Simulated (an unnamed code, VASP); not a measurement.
**One calculation of MoS, two programs**

Contents of POSCAR:

```
MoS
1.0
    0.0000000000      2.9723796260      2.9723796260
    2.9723796260      0.0000000000      2.9723796260
    2.9723796260      2.9723796260      0.0000000000
Mo S
1 1
Direct
    0.0000000000      0.0000000000      0.0000000000
    0.2500000000      0.2500000000      0.2500000000
```

File INCAR.step1:

```
SYSTEM = MoS
PREC = Accurate ; ENCUT = 600
ISMEAR = 0 ; SIGMA = 0.1
LREAL = .False. ; LASPH = .True.
NELM = 150 ; LMAXMIX = 4
LDAU = .True. ; LDAUTYPE = 2
LDAUL = 2 -1 ; LDAUU = 4.38 0
LDAUJ = 0 0 ; GGA = PE
ALGO = Normal ; EDIFF = 1E-4
LWAVE = .True. ; LCHARG = .False.
```

File INCAR.step2:

```
SYSTEM = MoS
PREC = Accurate ; ENCUT = 600
EDIFF = 1E-6 ; ISMEAR = 0
SIGMA = 0.1 ; LREAL = .False.
LASPH = .True. ; NELM = 150
ALGO = Normal ; ISIF = 3
LWAVE = .False. ; LCHARG = .False.
LMAXMIX = 4 ; LDAU = .True.
LDAUTYPE = 2 ; LDAUL = 2 -1
LDAUU = 4.38 0 ; LDAUJ = 0 0
LDAUPRINT = 1 ; METAGGA = R2SCAN
LMIXTAU = .True. ; IBRION = 2
NSW = 80 ; EDIFFG = -0.01
ISTART = 1
```

KPOINTS

```
Automatic mesh
0
Gamma
  12 12 12
  0 0 0
```

Input for the unnamed code:

```yaml
crystal:
  lattice:
    - [0.0, 2.972379626, 2.972379626]
    - [2.972379626, 0.0, 2.972379626]
    - [2.972379626, 2.972379626, 0.0]
  atoms:
    - { symbol: Mo, position: [0.0, 0.0, 0.0] }
    - { symbol: S, position: [0.25, 0.25, 0.25] }
basis:
  ecutwfc: 500
kpoints:
  mp_grid: { grid: [12, 12, 12] }
hamiltonian:
  xc: r2scan
  hubbard: { sites: [{ species: Mo, l: d, u_eff: 4.38 }] }
scf:
  occupations: { method: gaussian, width: 0.1 }
output:
  forces: true
  stress: true
  eigenvalues: true
  write_density: true
  write_potential: true
  elf: true
  volumetric_format: npy
relax:
  adjacent_minimum: "off"
  f_tol: 0.01
  max_steps: 60
  cell: { stress_tol: 0.05 }
```

Alike in both runs: task relaxation of cell and atoms; functional r2SCAN; k mesh 12 × 12 × 12; occupations gaussian, width 0.1 eV; no spin polarisation; Hubbard terms Mo d U = 4.38 eV.

|  | VASP | unnamed code |
| --- | --- | --- |
| version | VASP 6.6.1 | unnamed code |
| potentials or method | VASP PAW PBE potentials, release 64 (Mo_sv, S), cutoff 600 eV | scalar-relativistic, plane waves, PAW |
| valence electrons in the cell | 20 | 20 |

|  | VASP | unnamed code | unnamed code less VASP |
| --- | --- | --- | --- |
| gap on the k mesh at the Fermi level, each at its own relaxed structure (eV) | 0.01 | 0.93 | +0.918 |
| relaxed volume (Å³/atom) | 20.39 | 22.83 | +2.439 |
| relaxed length of the cell vector where the two differ most in proportion (Å) | 3.863 | 4.012 | +0.1483 |

VASP's potentials were made for PBE, not for r2SCAN. The programs project onto different local orbitals, so the same U acts differently, and such runs can settle in different states.

Noted on VASP's run: the volume moved by over 15 %.

Run times:

- unnamed code: 40 s of wall time on 1 thread of an Intel Xeon 6975P-C (Granite Rapids), started by `dft run input.yaml --threads 1 --pin off --max-ram 2560MiB --backend cpu --events-out ev --progress --plain --runs-dir out`.

Each run was timed once on a host shared with other jobs, which can slow it. The unnamed code's time covers its whole relaxation, of 4 steps. The unnamed code was a development build. These times show the scale of the cost.
